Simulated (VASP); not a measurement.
# K16Li (a cell with a defect) in VASP: single point with LDA

Aim: the single point of K16Li (a cell with a defect) with LDA.

All numbers are computed with VASP 6.6.1; they aren't measurements. Logs are shortened: lines on timing, memory, paths and dates and some standing lists are left out, and cuts for length are marked.

### 1 The cell of the first run

The cell holds a defect, 17 atoms: a = 8.952 Å, b = 8.952 Å, c = 8.952 Å, α = 90.00°, β = 90.00°, γ = 90.00°.

### 2 Single point, LDA

File INCAR:

```
PREC     = Accurate       # precision mode
ENCUT    = 520            # plane-wave cutoff, eV
EDIFF    = 1E-6           # SCF threshold, eV
ISMEAR   = -1             # smearing method
SIGMA    = 0.15           # smearing width, eV
LREAL    = Auto         
LASPH    = T              # aspherical terms in the spheres
NELM     = 60             # most SCF steps
ALGO     = Normal         # electronic algorithm
ISIF     = 2              # what is computed and relaxed
LWAVE    = F              # write WAVECAR
LCHARG   = F              # write CHGCAR
NBANDS   = 88             # bands
```

File KPOINTS:

```
regular mesh
0
Gamma
  1 1 1
```

File POSCAR:

```
K16Li
1.0
    8.9520000000      0.0000000000      0.0000000000
    0.0000000000      8.9520000000      0.0000000000
    0.0000000000      0.0000000000      8.9520000000
K Li
16 1
Direct
    0.0116885983     -0.0002591923      0.0198907481
    0.4877443359     -0.0002626397      0.0200792789
    0.0007541405      0.4990999520     -0.0221367976
   -0.0426354326      0.0001620325      0.5199912776
    0.2500400774      0.2918484131      0.2314479952
    0.4989520975      0.4990932458     -0.0218588476
    0.5407813355      0.0001010291      0.5184780764
    0.7502334278      0.2566275231      0.2462113443
   -0.0074763884      0.5004242667      0.5036088754
    0.2500947865      0.7056334775      0.2291530068
    0.2497708845      0.2381361961      0.7291575678
    0.5073327948      0.5004080486      0.5034759019
    0.7502633159      0.7432513112      0.2459919006
    0.7493420103      0.2481532429      0.7710959708
    0.2497659579      0.7611654105      0.7293768935
    0.7493606311      0.7515305264      0.7715365183
    0.2482043271     -0.0024654434      0.3724495896
```

Potentials or basis: VASP PAW LDA potentials, release 64 (K_sv, Li_sv).

Started as:

```
$ cat potpaw_LDA.64/K_sv/POTCAR potpaw_LDA.64/Li_sv/POTCAR > POTCAR
$ mpirun -np 1 vasp_gam > vasp.out
```

OUTCAR:

```text
PREC = Accurate
   ENCUT = 520
   EDIFF = 1E-6
   ISMEAR = -1
   LREAL = Auto
   LASPH = T
   NELM = 60
   ISIF = 2

 ion  position               nearest neighbor table
   1  0.012  1.000  0.020-
   2  0.488  1.000  0.020-
   3  0.001  0.499  0.978-  10 3.67  14 3.68   5 3.68  16 3.69
   4  0.957  0.000  0.520-  17 2.92  14 3.67  16 3.67   7 3.73
   5  0.250  0.292  0.231-  17 2.92   6 3.68   3 3.68  10 3.70
   6  0.499  0.499  0.978-  10 3.66  14 3.68   5 3.68  16 3.68
   7  0.541  0.000  0.518-  17 2.93  14 3.68  16 3.68   4 3.73
   8  0.750  0.257  0.246-
   9  0.993  0.500  0.504-
  10  0.250  0.706  0.229-  17 2.91   6 3.66   3 3.67   5 3.70
  11  0.250  0.238  0.729-
  12  0.507  0.500  0.503-
  13  0.750  0.743  0.246-
  14  0.749  0.248  0.771-   4 3.67   6 3.68   7 3.68   3 3.68
  15  0.250  0.761  0.729-
  16  0.749  0.752  0.772-   4 3.67   6 3.68   7 3.68   3 3.69
  17  0.248  0.998  0.372-  10 2.91   4 2.92   5 2.92   7 2.93

  LATTYP: Found a simple cubic cell.
 ALAT       =     8.9520000000

  Lattice vectors:

 A1 = (   8.9520000000,   0.0000000000,   0.0000000000)
 A2 = (   0.0000000000,   8.9520000000,   0.0000000000)
 A3 = (   0.0000000000,   0.0000000000,   8.9520000000)

Analysis of symmetry for initial positions (statically):
=====================================================================
 Subroutine PRICEL returns:
 Original cell was already a primitive cell.

 Routine SETGRP: Setting up the symmetry group for a
 simple cubic supercell.

 Subroutine GETGRP returns: Found  1 space group operations
 (whereof  1 operations were pure point group operations)
 out of a pool of 48 trial point group operations.

The static configuration has the point symmetry C_1 .

Analysis of symmetry for dynamics (positions and initial velocities):
=====================================================================
 Subroutine PRICEL returns:
 Original cell was already a primitive cell.

 Routine SETGRP: Setting up the symmetry group for a
 simple cubic supercell.

 Subroutine GETGRP returns: Found  1 space group operations
 (whereof  1 operations were pure point group operations)
 out of a pool of 48 trial point group operations.

The dynamic configuration has the point symmetry C_1 .

 Subroutine INISYM returns: Found  1 space group operations
 (whereof  1 operations are pure point group operations),
 and found     1 'primitive' translations

----------------------------------------------------------------------------------------

                                     Primitive cell

  volume of cell :     717.3981

  direct lattice vectors                    reciprocal lattice vectors
     8.952000000  0.000000000  0.000000000     0.111706881  0.000000000  0.000000000
     0.000000000  8.952000000  0.000000000     0.000000000  0.111706881  0.000000000
     0.000000000  0.000000000  8.952000000     0.000000000  0.000000000  0.111706881

  length of vectors
     8.952000000  8.952000000  8.952000000     0.111706881  0.111706881  0.111706881

  position of ions in fractional coordinates (direct lattice)
     0.011688598  0.999740808  0.019890748
     0.487744336  0.999737360  0.020079279
     0.000754140  0.499099952  0.977863202
     0.957364567  0.000162033  0.519991278
     0.250040077  0.291848413  0.231447995
     0.498952098  0.499093246  0.978141152
[... 9 lines left out ...]
     0.749360631  0.751530526  0.771536518
     0.248204327  0.997534557  0.372449590

  ion indices of the primitive-cell ions
   primitive index   ion index
                 1           1
                 2           2
                 3           3
                 4           4
                 5           5
                 6           6
[... 9 lines left out ...]
                16          16
                17          17

----------------------------------------------------------------------------------------

 KPOINTS: regular mesh

Automatic generation of k-mesh.
 Grid dimensions read from file:
 generate k-points for:    1    1    1

 Generating k-lattice:

  Cartesian coordinates                     Fractional coordinates (reciprocal lattice)
     0.111706881  0.000000000  0.000000000     1.000000000  0.000000000  0.000000000
     0.000000000  0.111706881  0.000000000     0.000000000  1.000000000  0.000000000
     0.000000000  0.000000000  0.111706881     0.000000000  0.000000000  1.000000000

  Length of vectors
     0.111706881  0.111706881  0.111706881

  Shift w.r.t. Gamma in fractional coordinates (k-lattice)
     0.000000000  0.000000000  0.000000000

 Subroutine IBZKPT returns following result:
 ===========================================

 Found      1 irreducible k-points:

 Following reciprocal coordinates:
            Coordinates               Weight
  0.000000  0.000000  0.000000      1.000000
   k-points           NKPTS =      1   k-points in BZ     NKDIM =      1   number of bands    NBANDS=     88
   number of dos      NEDOS =    301   number of ions     NIONS =     17
   total plane-waves  NPLWV = 343000
   dimension x,y,z NGX =    70 NGY =   70 NGZ =   70
   dimension x,y,z NGXF=   140 NGYF=  140 NGZF=  140
   ions per type =              16   1
   NGX,Y,Z   is equivalent  to a cutoff of  13.00, 13.00, 13.00 a.u.
   NGXF,Y,Z  is equivalent  to a cutoff of  26.00, 26.00, 26.00 a.u.
 SYSTEM =  unknown system
   PREC   = accura    normal or accurate (medium, high low for compatibility)
   ISTART =      0    job   : 0-new  1-cont  2-samecut
   ICHARG =      2    charge: 1-file 2-atom 10-const
   ISPIN  =      1    spin polarized calculation?
   LNONCOLLINEAR =      F non collinear calculations
   LSORBIT =      F    spin-orbit coupling
   LASPH  =      T    aspherical Exc in radial PAW
   ENCUT  =  520.0 eV  38.22 Ry    6.18 a.u.  16.64 16.64 16.64*2*pi/ulx,y,z
   NELM   =     60;   NELMIN=  2; NELMDL= -5     # of ELM steps
   EDIFF  = 0.1E-05   stopping-criterion for ELM
   LREAL  =      T    real-space projection
   EDIFFG = 0.1E-04   stopping-criterion for IOM
   NSW    =      0    number of steps for IOM
   IBRION =     -1    ionic relax: 0-MD 1-quasi-New 2-CG
   NFREE  =      0    steps in history (QN), initial steepest desc. (CG)
   ISIF   =      2    stress and relaxation
   ISYM   =      2    0-nonsym 1-usesym 2-fastsym
   POTIM  = 0.5000    time-step for ionic-motion
   TEBEG  =    0.0;   TEEND  =   0.0 temperature during run
   PSTRESS=    0.0 pullay stress
   NELECT =     147.0000    total number of electrons
   NUPDOWN=      -1.0000    fix difference up-down
   EMIN   =  10.00;   EMAX   =-10.00  energy-range for DOS
   EFERMI =   0.00;   METHOD = LEGACY
   ISMEAR =    -1;   SIGMA  =   0.15  broadening in eV -4-tet -1-fermi 0-gaus
   EFERMI_NEDOS =   21; number of points for ismear=-14 and -15
   IALGO  =     38    algorithm
   IMIX   =      4    mixing-type and parameters
     AMIX     =   0.40;   BMIX     =  1.00
     AMIX_MAG =   1.60;   BMIX_MAG =  1.00
  volume/ion in A,a.u.               =      42.20       284.78
  Fermi-wavevector in a.u.,A,eV,Ry     =   0.965148  1.823865 12.673969  0.931510
  Thomas-Fermi vector in A             =   2.094840
   LORBIT       =      0    0 simple, 1 ext, 2 COOP (PROOUT), +10 PAW based schemes
   GGA     = CA    functional components
   LHFCALC =     F    Hartree Fock is set to
   AEXX    =    0.0000 exact exchange contribution
   IVDW    =     0    specifies the selected vdW correction
   LEPSILON=     F    determine dielectric tensor
   LRPA    =     F    only Hartree local field effects (RPA)
 non-spin polarized calculation
  energy-cutoff  :      520.00
  volume of cell :      717.40
 maximum number of plane-waves:      9691
 NGX is ok and might be reduce to    70

 number of electron     147.0000016 magnetization

 Free energy of the ion-electron system (eV)
  ---------------------------------------------------
  ext. energy  EPLUGINS =         0.00000000
  ---------------------------------------------------
  free energy    TOTEN  =       -16.88870301 eV

  energy without entropy =      -15.85805871  energy(sigma->0) =      -16.37338086

 E-fermi :   1.1222     XC(G=0):  -7.3845

 val. band max:        0.3505948683   @ k =   0.0000   0.0000   0.0000
 cond. band min:       1.2222527659   @ k =   0.0000   0.0000   0.0000
 fundamental gap:      0.8716578976
 Fermi energy:         1.1221846152

 k-point     1 :       0.0000    0.0000    0.0000
  band No.  band energies     occupation
      1     -45.5891      2.00000
      2     -30.5880      2.00000
      3     -30.5650      2.00000
      4     -30.5648      2.00000
      5     -30.5551      2.00000
      6     -30.5195      2.00000
[... 77 lines left out ...]
     84       2.3082      0.00074
     85       2.3158      0.00070
 [bands above 85 left out]

------------------------ aborting loop because EDIFF is reached ----------------------------------------

  FORCE on cell =-STRESS in cart. coord.  units (eV):
  Direction    XX          YY          ZZ          XY          YZ          ZX
  --------------------------------------------------------------------------------------
  -------------------------------------------------------------------------------------
  Total       14.9786315     15.1107175     13.2927093     -0.0025234      0.0445407     -0.0363554
  in kB       33.4520316     33.7470214     29.6868329     -0.0056355      0.0994734     -0.0811932
  external PRESSURE =      32.2952953 kB  Pullay stress =       0.0000000 kB

 VOLUME and BASIS-vectors are now :
 -----------------------------------------------------------------------------
  energy-cutoff  :      520.00
  volume of cell :      717.40
      direct lattice vectors                 reciprocal lattice vectors
     8.952000000  0.000000000  0.000000000     0.111706881  0.000000000  0.000000000
     0.000000000  8.952000000  0.000000000     0.000000000  0.111706881  0.000000000
     0.000000000  0.000000000  8.952000000     0.000000000  0.000000000  0.111706881

 POSITION                                       TOTAL-FORCE (eV/Angst)
 -----------------------------------------------------------------------------------
      0.10464      8.94968      0.17806         0.005455      0.001684     -0.000099
      4.36629      8.94965      0.17975        -0.006075      0.001903     -0.000982
      0.00675      4.46794      8.75383        -0.003031      0.000802     -0.002437
      8.57033      0.00145      4.65496        -0.010951      0.000653      0.001699
      2.23836      2.61263      2.07192        -0.001050      0.004678     -0.003927
      4.46662      4.46788      8.75632         0.001163      0.000702     -0.002570
[... 9 lines left out ...]
      6.70828      6.72770      6.90679        -0.001951      0.003855      0.004027
      2.22193      8.92993      3.33417        -0.001094      0.001076      0.006942
 -----------------------------------------------------------------------------------
    total drift:                                0.007537      0.000819     -0.030675

  FREE ENERGIE OF THE ION-ELECTRON SYSTEM (eV)
  ---------------------------------------------------
  free  energy   TOTEN  =       -16.8887030117 eV

  energy  without entropy=      -15.8580587118  energy(sigma->0) =      -16.37338086
```

It took 85 s on 1 thread of Intel Xeon 8481C, shared host; peak memory 0.48 GiB.

Results:

```
Free energy            : -16.8887 eV
Largest force          : 0.016 eV/Å
Band gap on the k mesh : zero (an odd number of electrons rules out a gap without spin polarisation)
```

Forces on the atoms (eV/Å):
```
K    0.005  0.002  0.000
K   -0.006  0.002 -0.001
K   -0.003  0.001 -0.002
K   -0.011  0.001  0.002
K   -0.001  0.005 -0.004
K    0.001  0.001 -0.003
K    0.014  0.001  0.000
K    0.002  0.004 -0.007
K   -0.006  0.001  0.005
K    0.000 -0.016  0.001
K    0.002  0.003 -0.002
K    0.005  0.000  0.005
K    0.002 -0.005 -0.008
K   -0.001 -0.003  0.005
K    0.000  0.000 -0.003
K   -0.002  0.004  0.004
Li  -0.001  0.001  0.007
```

Caveat: the k points lie up to 0.70 Å⁻¹ apart, too coarse for converged energies and pressures of a metal; the cutoff is under 1.25 times the usual one of these potentials, so pressure, stress and relaxed cells hold a basis-set (Pulay) error.

The gap in the log of VASP goes by the Fermi energy; the results here count the filled bands.